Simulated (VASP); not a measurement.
Write the native input for VASP 6.6.1 that does the following.

* Task: single point
* Functional: PBE
* Potentials or basis: VASP PAW PBE potentials, release 64 (Mg, Zr_sv, O)
* Cutoff: 600 eV
* k mesh: 4 × 4 × 2
* Occupations: gaussian, width 0.15 eV
* Spin: no spin polarisation
* Dipole correction: no
* Further INCAR settings: ALGO = Normal; EDIFF = 1e-06; NBANDS = 31

The structure of MgZr2O3 lies in POSCAR:

```
MgZr2O3
1.0
    3.0226875609      0.0000000000      0.0000000000
   -1.5113437804      2.6177242154      0.0000000000
    0.0000000000      0.0000000000      8.5809122443
Mg Zr O
1 2 3
Direct
    0.0000000000      0.0000000000      0.5000000000
    0.3333333333      0.6666666667      0.1768748891
    0.6666666667      0.3333333333      0.8231251109
    0.3333333333      0.6666666667      0.6375460675
    0.6666666667      0.3333333333      0.3624539325
    0.0000000000      0.0000000000      0.0000000000
```

The cell was generated, and may not be a known phase.

The input as run:

INCAR

```
SYSTEM = MgZr2O3
  PREC = Accurate
  ENCUT = 600
  EDIFF = 1E-6
  ISMEAR = 0
  SIGMA = 0.15
  LREAL = .FALSE.
  LASPH = .TRUE.
  NELM = 120
  ALGO = Normal
  ISIF = 2
  LWAVE = .FALSE.
  LCHARG = .TRUE.
  GGA = PE
  LELF = .TRUE.
  LVHAR = .TRUE.
  NBANDS = 31
  GGA_COMPAT = .FALSE.
```

KPOINTS

```
Automatic mesh
0
G
  4 4 2
  0 0 0
```

Potentials or basis: VASP PAW PBE potentials, release 64 (Mg, Zr_sv, O).

The run is started by

```bash
$ cat potpaw_PBE.64/Mg/POTCAR potpaw_PBE.64/Zr_sv/POTCAR potpaw_PBE.64/O/POTCAR > POTCAR
$ mpirun -np 1 vasp_std > vasp.out
```

It gave:

```json
{
 "Pressure": "0.0 GPa",
 "Largest force": "0.034 eV/Å",
 "Band gap on the k mesh": "0.79 eV (least direct gap 0.86 eV)"
}
```

Caveat: the k points lie up to 0.60 Å⁻¹ apart.

Wall time 20 s on 1 thread of Intel(R) Xeon(R) Processor (Emerald Rapids), with other jobs on the host, peak memory 0.19 GiB.
